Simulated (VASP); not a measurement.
The system is ScRu3.

```
Sc Ru
1.0
     3.93844    0.00000    0.00000
     0.00000    3.93844    0.00000
     0.00000    0.00000    3.93844
Sc Ru
1 3
Direct
  0.00000 0.00000 0.00000
  0.00000 0.50000 0.50000
  0.50000 0.00000 0.50000
  0.50000 0.50000 0.00000
```

- Program: VASP 6.6.1
- Task: relaxation of cell and atoms
- Functional: revPBE
- Dispersion: D3(BJ)
- Potentials or basis: VASP PAW PBE potentials, release 64 (Sc_sv, Ru_pv)
- Cutoff: 600 eV
- k mesh: 6 × 6 × 6
- Occupations: fermi-dirac, width 0.1 eV
- Spin: no spin polarisation

At the start: pressure -10.5 GPa; volume 15.27 Å³/atom.

**Question.** Where does the relaxation end?

**Answer.** Over 4 steps the energy falls by 27.0 meV/atom and the volume is 14.49 Å³/atom (-5.1 %); space group Pm-3m (No. 221, to 0.1 Å) before and after.

Step by step:
```csv
step,energy change (eV),largest force (eV/Å),pressure (GPa),volume (Å³)
1,0.0000,0.0000,-10.50,61.09
2,0.2964,0.0000,26.77,52.66
3,-0.1079,0.0000,-0.34,58.04
4,-0.1080,0.0000,-0.05,57.97
```

Final structure:
```cif
data_structure
_symmetry_space_group_name_H-M 'P 1'
_symmetry_Int_Tables_number 1
_cell_length_a 3.8701
_cell_length_b 3.8701
_cell_length_c 3.8701
_cell_angle_alpha 90.000
_cell_angle_beta 90.000
_cell_angle_gamma 90.000
_cell_volume 57.97
loop_
_atom_site_label
_atom_site_type_symbol
_atom_site_fract_x
_atom_site_fract_y
_atom_site_fract_z
_atom_site_occupancy
Sc1 Sc 0.00000 0.00000 0.00000 1
Ru1 Ru 0.00000 0.50000 0.50000 1
Ru2 Ru 0.50000 0.00000 0.50000 1
Ru3 Ru 0.50000 0.50000 0.00000 1
```

Caveat: the dispersion term is far too large for a dense solid, which distorts pressure and volume; the PAW data sets were made with another functional, which shifts forces and pressure a little.

Timing: the revPBE+D3(BJ) cell relaxation behind this (4 atoms in its input) took 77 s of wall time on one MPI rank of AMD EPYC 9R45 (Zen 5). Launch command: `mpirun -np 1 vasp_std > vasp.out`. The host was shared, so the time is rough.
